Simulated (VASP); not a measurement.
Set up this calculation in VASP 6.6.1, as the native input.

- Task: single point
- Functional: PBE
- Potentials or basis: VASP PAW PBE potentials, release 64 (Zn, Cd, O)
- Cutoff: 520 eV
- k mesh: 3 × 3 × 4
- Occupations: gaussian, width 0.1 eV
- Spin: collinear spin, ferromagnetic start
- Starting moments: [0.0, 0.0, 0.0, 0.0, 0.0, 0.0, 1.0, 1.0, 1.0, 1.0, 1.0, 1.0] μB
- Dipole correction: no
- Further INCAR settings: ALGO = Normal; EDIFF = 1e-06; NBANDS = 70

The structure of Zn2CdO3 lies in POSCAR:

```
Zn2CdO3
1.0
    6.1053142966      0.0000000000      0.0000000000
   -3.0526571483      5.2873572789      0.0000000000
    0.0000000000      0.0000000000      5.7653252142
Zn Cd O
4 2 6
Direct
    0.3333333333      0.6666666667      0.2500000000
    0.6666666667      0.3333333333      0.7500000000
    0.0000000000      0.0000000000      0.5000000000
    0.0000000000      0.0000000000      0.0000000000
    0.6666666667      0.3333333333      0.2500000000
    0.3333333333      0.6666666667      0.7500000000
    0.8607208997      0.7214417993      0.2500000000
    0.1392791003      0.2785582007      0.7500000000
    0.1392791003      0.8607208997      0.7500000000
    0.2785582007      0.1392791003      0.2500000000
    0.8607208997      0.1392791003      0.2500000000
    0.7214417993      0.8607208997      0.7500000000
```

The cell was generated, and may not be a known phase.

These files were run (other wordings do the same):

INCAR

```
ALGO = Normal
EDIFF = 1E-6
ENCUT = 520
GGA = PE
ISIF = 2
ISMEAR = 0
ISPIN = 2
KPAR = 2
LASPH = True
LCHARG = True
LORBIT = 11
LREAL = False
LVHAR = True
LWAVE = False
MAGMOM = 0 0 0 0 0 0 1 1 1 1 1 1
NBANDS = 70
NELM = 150
PREC = Accurate
SIGMA = 0.1
```

KPOINTS

```
k-points
0
Gamma
  3 3 4
```

Potentials or basis: VASP PAW PBE potentials, release 64 (Zn, Cd, O).

The run is started by

```console
$ cat potpaw_PBE.64/Zn/POTCAR potpaw_PBE.64/Cd/POTCAR potpaw_PBE.64/O/POTCAR > POTCAR
$ mpirun -np 2 vasp_std > vasp.out
```

It gave:

```
Pressure                                              : 1.1 GPa
Largest force                                         : 0.171 eV/Å
Net moment                                            : -1.91 μB per cell
Site moments                                          : Zn -0.02, -0.07 (each value once); Cd -0.04; O -0.24 μB
Valence electrons inside the program's atomic spheres : Zn 10.48, 10.72 (each value once); Cd 10.37; O 4.90
```

Caveat: the k points lie up to 0.40 Å⁻¹ apart; a moment this small can come from the mesh or the smearing.

Wall time 2.4 min on 2 MPI ranks on Intel(R) Xeon(R) Platinum 8488C (Sapphire Rapids), with other jobs on the host, peak memory 0.49 GiB a rank.
